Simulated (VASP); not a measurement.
# Zr2CrO3 (P6/mmm) in VASP: notebook

The runs below take Zr2CrO3 through single point, with PBE.

Program: VASP 6.6.1. These are calculated values, not measurements. Logs are shortened: lines on timing, memory, paths and dates and some standing lists are left out, and cuts for length are marked.

## Step 1: The cell of the first run

Symmetry: P6/mmm, No. 191, hexagonal system. Conventional cell: a = 4.652 Å, b = 4.652 Å, c = 3.570 Å, α = 90.00°, β = 90.00°, γ = 120.00°. Within 3.0 Å of Zr (site symmetry -6m2) lie 6 O at 2.23 Å and 3 Cr at 2.69 Å and 3 Zr at 2.69 Å. Within 3.6 Å of Cr (site symmetry 6/mmm) lie 6 Zr at 2.69 Å and 12 O at 2.93 Å and 2 Cr at 3.57 Å. O (site symmetry mmm) has 4 Zr at 2.23 Å and 4 O at 2.33 Å and 4 Cr at 2.93 Å within 3.0 Å.

## Step 2: Single point, PBE, collinear spin, ferromagnetic start

INCAR

```
PREC = Accurate
ENCUT = 600
EDIFF = 1E-6
ISMEAR = 0
SIGMA = 0.1
LREAL = F
LASPH = T
NELM = 200
ALGO = Normal
ISIF = 2
LWAVE = F
LCHARG = F
ISPIN = 2
MAGMOM = 0 0 3 0 0 0
LORBIT = 11
LMAXMIX = 4
GGA = PE
NBANDS = 40
GGA_COMPAT = F
```

KPOINTS

```
regular mesh
0
Gamma
  6 6 6
```

POSCAR

```
Zr2CrO3
1.0
    4.6520422541      0.0000000000      0.0000000000
   -2.3260211270      4.0287867716      0.0000000000
    0.0000000000      0.0000000000      3.5697380843
Zr Cr O
2 1 3
Direct
    0.3333333333      0.6666666667      0.0000000000
    0.6666666667      0.3333333333      0.0000000000
    0.0000000000      0.0000000000      0.0000000000
    0.5000000000      0.0000000000      0.5000000000
    0.5000000000      0.5000000000      0.5000000000
    0.0000000000      0.5000000000      0.5000000000
```

Potentials or basis: VASP PAW PBE potentials, release 64 (Zr_sv, Cr_pv, O).

On the command line:

```
$ cat potpaw_PBE.64/Zr_sv/POTCAR potpaw_PBE.64/Cr_pv/POTCAR potpaw_PBE.64/O/POTCAR > POTCAR
$ mpirun -np 1 vasp_std > vasp.out
```

OUTCAR:

```text
PREC = Accurate
   ENCUT = 600
   EDIFF = 1E-6
   ISMEAR = 0
   LREAL = F
   LASPH = T
   NELM = 200
   ISIF = 2
   ISPIN = 2
   LORBIT = 11
   GGA = PE

 ion  position               nearest neighbor table
   1  0.333  0.667  0.000-   6 2.23   6 2.23   4 2.23   4 2.23   5 2.23   5 2.23   3 2.69   2 2.69
                             2 2.69   3 2.69   3 2.69   2 2.69
   2  0.667  0.333  0.000-   6 2.23   6 2.23   4 2.23   4 2.23   5 2.23   5 2.23   3 2.69   1 2.69
                             1 2.69   3 2.69   3 2.69   1 2.69
   3  0.000  0.000  0.000-   1 2.69   2 2.69   2 2.69   1 2.69   2 2.69   1 2.69
   4  0.500  0.000  0.500-   1 2.23   2 2.23   1 2.23   2 2.23
   5  0.500  0.500  0.500-   1 2.23   2 2.23   1 2.23   2 2.23
   6  0.000  0.500  0.500-   1 2.23   2 2.23   1 2.23   2 2.23

  LATTYP: Found a hexagonal cell.
 ALAT       =     4.6520422541
 C/A-ratio  =     0.7673485943

  Lattice vectors:

 A1 = (   4.6520422541,   0.0000000000,   0.0000000000)
 A2 = (  -2.3260211270,   4.0287867716,   0.0000000000)
 A3 = (   0.0000000000,   0.0000000000,   3.5697380843)

Analysis of symmetry for initial positions (statically):
=====================================================================
 Subroutine PRICEL returns:
 Original cell was already a primitive cell.

 Routine SETGRP: Setting up the symmetry group for a
 hexagonal supercell.

 Subroutine GETGRP returns: Found 24 space group operations
 (whereof 24 operations were pure point group operations)
 out of a pool of 24 trial point group operations.

The static configuration has the point symmetry D_6h.

Analysis of symmetry for dynamics (positions and initial velocities):
=====================================================================
 Subroutine PRICEL returns:
 Original cell was already a primitive cell.

 Routine SETGRP: Setting up the symmetry group for a
 hexagonal supercell.

 Subroutine GETGRP returns: Found 24 space group operations
 (whereof 24 operations were pure point group operations)
 out of a pool of 24 trial point group operations.

The dynamic configuration has the point symmetry D_6h.

Analysis of structural, dynamic, and magnetic symmetry:
=====================================================================
 Subroutine PRICEL returns:
 Original cell was already a primitive cell.

 Routine SETGRP: Setting up the symmetry group for a
 hexagonal supercell.

 Subroutine GETGRP returns: Found 24 space group operations
 (whereof 24 operations were pure point group operations)
[... 146 lines left out ...]
 NGX is ok and might be reduce to    40
   NGX = 19   NGY = 19   NGZ = 15

 number of electron      54.0000003 magnetization       2.9708868

 Free energy of the ion-electron system (eV)
  ---------------------------------------------------
  ext. energy  EPLUGINS =         0.00000000
  ---------------------------------------------------
  free energy    TOTEN  =       -47.00102267 eV

  energy without entropy =      -46.99090708  energy(sigma->0) =      -46.99596488

 E-fermi :   9.8791     XC(G=0): -12.4786

 val. band max:        9.8701497061   @ k =   0.1667   0.1667   0.0000
 cond. band min:       9.8862798593   @ k =   0.1667  -0.0000   0.5000
 fundamental gap:      0.0161301531
 Fermi energy:         9.8790792491

 spin component 1

 k-point     1 :       0.0000    0.0000    0.0000
  band No.  band energies     occupation
      1     -38.7761      1.00000
      2     -38.2657      1.00000
      3     -33.9921      1.00000
      4     -33.8285      1.00000
      5     -33.8285      1.00000
      6     -17.7375      1.00000
[... 997 lines left out ...]
     38      16.3805      0.00000
     39      16.4776      0.00000

 [... further k-points ...]

 spin component 2

 k-point     1 :       0.0000    0.0000    0.0000
  band No.  band energies     occupation
      1     -38.8950      1.00000
      2     -38.3749      1.00000
      3     -30.8650      1.00000
      4     -30.8650      1.00000
      5     -30.7227      1.00000
      6     -17.9084      1.00000
[... 997 lines left out ...]
     38      16.6396      0.00000
     39      17.0175      0.00000

 [... further k-points ...]

 [bands above 39 left out]

------------------------ aborting loop because EDIFF is reached ----------------------------------------

  FORCE on cell =-STRESS in cart. coord.  units (eV):
  Direction    XX          YY          ZZ          XY          YZ          ZX
  --------------------------------------------------------------------------------------
  -------------------------------------------------------------------------------------
  Total       28.0696723     28.0696723    -18.1572649      0.0000000     -0.0000000      0.0000000
  in kB      672.1924637    672.1924637   -434.8172112      0.0000000     -0.0000000      0.0000000
  external PRESSURE =     303.1892387 kB  Pullay stress =       0.0000000 kB

 VOLUME and BASIS-vectors are now :
 -----------------------------------------------------------------------------
  energy-cutoff  :      600.00
  volume of cell :       66.90
      direct lattice vectors                 reciprocal lattice vectors
     4.652042254  0.000000000  0.000000000     0.214959354  0.124106841  0.000000000
    -2.326021127  4.028786772  0.000000000     0.000000000  0.248213682  0.000000000
     0.000000000  0.000000000  3.569738084     0.000000000  0.000000000  0.280132597

 POSITION                                       TOTAL-FORCE (eV/Angst)
 -----------------------------------------------------------------------------------
     -0.00000      2.68586      0.00000        -0.000000      0.000000      0.000000
      2.32602      1.34293      0.00000         0.000000      0.000000      0.000000
      0.00000      0.00000      0.00000        -0.000000     -0.000000      0.000000
      2.32602      0.00000      1.78487        -0.000000     -0.000000      0.000000
      1.16301      2.01439      1.78487        -0.000000     -0.000000      0.000000
     -1.16301      2.01439      1.78487        -0.000000     -0.000000      0.000000
 -----------------------------------------------------------------------------------
    total drift:                               -0.000000     -0.000000      0.000000

  FREE ENERGIE OF THE ION-ELECTRON SYSTEM (eV)
  ---------------------------------------------------
  free  energy   TOTEN  =       -47.0010226744 eV

  energy  without entropy=      -46.9909070782  energy(sigma->0) =      -46.99596488

 total charge

# of ion       s       p       d       tot
------------------------------------------
    1        2.218   6.014   1.865  10.097
    2        2.218   6.014   1.865  10.097
    3        0.336   6.147   4.333  10.815
    4        1.578   3.440   0.000   5.019
    5        1.578   3.440   0.000   5.019
    6        1.578   3.440   0.000   5.019
--------------------------------------------------
tot          9.507  28.496   8.063  46.066

 magnetization (x)

# of ion       s       p       d       tot
------------------------------------------
    1       -0.015   0.003  -0.191  -0.202
    2       -0.015   0.003  -0.191  -0.202
    3        0.033   0.009   3.067   3.109
    4        0.001   0.023   0.000   0.023
    5        0.001   0.023   0.000   0.023
    6        0.001   0.023   0.000   0.023
--------------------------------------------------
tot          0.004   0.084   2.686   2.774
```

stdout:

```text
POSCAR found type information on POSCAR ZrCrO
 POSCAR found :  3 types and       6 ions
 scaLAPACK will be used
 LDA part: xc-table for (Slater+PW92), standard interpolation
 POSCAR, INCAR and KPOINTS ok, starting setup
 FFT: planning ... GRIDC
 FFT: planning ... GRID_SOFT
 FFT: planning ... GRID
 WAVECAR not read
 entering main loop
```

It took 2.1 min on 1 thread of Intel Xeon 6975P-C (Granite Rapids), shared host; peak memory 0.34 GiB.

Results:

- Free energy: -47.0010 eV
- Pressure: 30.3 GPa
- Net moment: 2.97 μB per cell
- Site moments: Zr -0.20; Cr +3.11; O +0.02 μB
- Valence electrons inside the program's atomic spheres: Zr 10.10; Cr 10.81; O 5.02

Stress tensor (GPa, compression positive):
```
 67.22   0.00   0.00
  0.00  67.22   0.00
  0.00   0.00 -43.48
```

Levels at points of the mesh, in eV from the Fermi level:
Spin up:
```
           k point  band 26  band 27  band 28  band 29  band 30  band 31
(0.00, 0.00, 0.00)    -1.14    -0.80    -0.80    -0.66     2.01     2.01
(0.50, 0.00, 0.00)    -0.94    -0.68    -0.35     0.02     0.83     0.84
(0.00, 0.00, 0.50)    -0.56    -0.25    -0.25    -0.11    -0.11     0.65
(0.50, 0.00, 0.50)    -1.29    -0.56    -0.40     0.11     0.45     0.57
```
Spin down:
```tsv
k point	band 22	band 23	band 24	band 25	band 26	band 27	band 28	band 29	band 30	band 31
(0.00, 0.00, 0.00)	-0.77	-0.77	-0.61	0.81	1.11	1.11	1.15	1.15	1.75	1.75
(0.50, 0.00, 0.00)	-2.88	-1.14	-0.74	-0.41	0.07	0.66	1.07	2.01	2.04	2.42
(0.00, 0.00, 0.50)	-0.64	-0.64	-0.50	-0.17	-0.17	1.19	1.19	2.47	2.47	2.87
(0.50, 0.00, 0.50)	-3.38	-2.38	-0.52	-0.10	0.11	0.26	0.43	1.63	2.15	2.79
```

Caveat: the cell stands under pressure; a cell with one magnetic atom can't hold antiferromagnetic order, which such compounds often take; semilocal functionals often make such compounds metallic where correlation or magnetic order opens a gap, which also shifts bond lengths.

## Step 3: Single point, PBE, collinear spin, ferromagnetic start

This run uses another cell than the first one, of 13.70 Å³/atom.

INCAR

```
PREC = Accurate
ENCUT = 600
EDIFF = 1E-6
ISMEAR = 0
SIGMA = 0.1
LREAL = False
LASPH = True
NELM = 200
ALGO = Normal
ISIF = 2
LWAVE = False
LCHARG = False
ISPIN = 2
MAGMOM = -0.12 -0.12 3.33 0 0 0
LORBIT = 11
LMAXMIX = 4
GGA = PE
NBANDS = 40
GGA_COMPAT = False
```

KPOINTS is that of step 2.

POSCAR, as its differences from that of step 2:

```diff
@@ -2,5 +2,5 @@
 1.0
-    4.6520422541      0.0000000000      0.0000000000
-   -2.3260211270      4.0287867716      0.0000000000
-    0.0000000000      0.0000000000      3.5697380843
+    5.6276950114      0.0000000000      0.0000000000
+   -2.8138475057      4.8737268446      0.0000000000
+    0.0000000000      0.0000000000      2.9973103420
 Zr Cr O
```

Potentials or basis: VASP PAW PBE potentials, release 64 (Zr_sv, Cr_pv, O).

On the command line:

```
$ cat potpaw_PBE.64/Zr_sv/POTCAR potpaw_PBE.64/Cr_pv/POTCAR potpaw_PBE.64/O/POTCAR > POTCAR
$ mpirun -np 1 vasp_std > vasp.out
```

It took 2.4 min on 1 thread of Intel Xeon 6975P-C (Granite Rapids), shared host; peak memory 0.38 GiB.

Results (log left out):

| Property | Result |
| --- | --- |
| Free energy | -53.0186 eV |
| Pressure | 0.2 GPa |
| Net moment | 5.13 μB per cell |
| Site moments | Zr +0.02; Cr +4.13; O +0.07 μB |
| Valence electrons inside the program's atomic spheres | Zr 9.72; Cr 10.56; O 5.03 |

Stress tensor (GPa, compression positive):
```
 0.34  0.00  0.00
 0.00  0.34  0.00
 0.00  0.00 -0.11
```

Levels at points of the mesh, in eV from the Fermi level:
Spin up:
```
           k point  band 27  band 28  band 29  band 30  band 31  band 32  band 33  band 34
(0.00, 0.00, 0.00)    -1.79    -0.94    -0.94    -0.91     0.65     0.65     1.64     1.64
(0.50, 0.00, 0.00)    -1.33    -0.92    -0.89    -0.86     0.75     0.90     1.27     2.16
(0.00, 0.00, 0.50)    -1.47    -1.23    -0.95    -0.95     0.78     1.43     1.89     1.89
(0.50, 0.00, 0.50)    -1.64    -1.41     0.15     0.67     1.60     1.87     1.89     2.48
```
Spin down:
```
           k point  band 21  band 22  band 23  band 24  band 25  band 26  band 27  band 28  band 29  band 30
(0.00, 0.00, 0.00)    -5.12    -4.85    -4.19    -3.72    -0.88     0.34     0.34     1.20     1.69     1.69
(0.50, 0.00, 0.00)    -5.50    -5.31    -5.03    -1.77    -1.11     0.37     0.90     1.08     1.28     1.43
(0.00, 0.00, 0.50)    -4.86    -4.86    -3.81    -0.63    -0.63     0.54     1.58     1.58     1.92     1.92
(0.50, 0.00, 0.50)    -5.39    -5.32    -4.21    -1.43     0.41     0.55     1.34     1.53     1.80     1.94
```

Caveat: a cell with one magnetic atom can't hold antiferromagnetic order, which such compounds often take; semilocal functionals often make such compounds metallic where correlation or magnetic order opens a gap, which also shifts bond lengths.
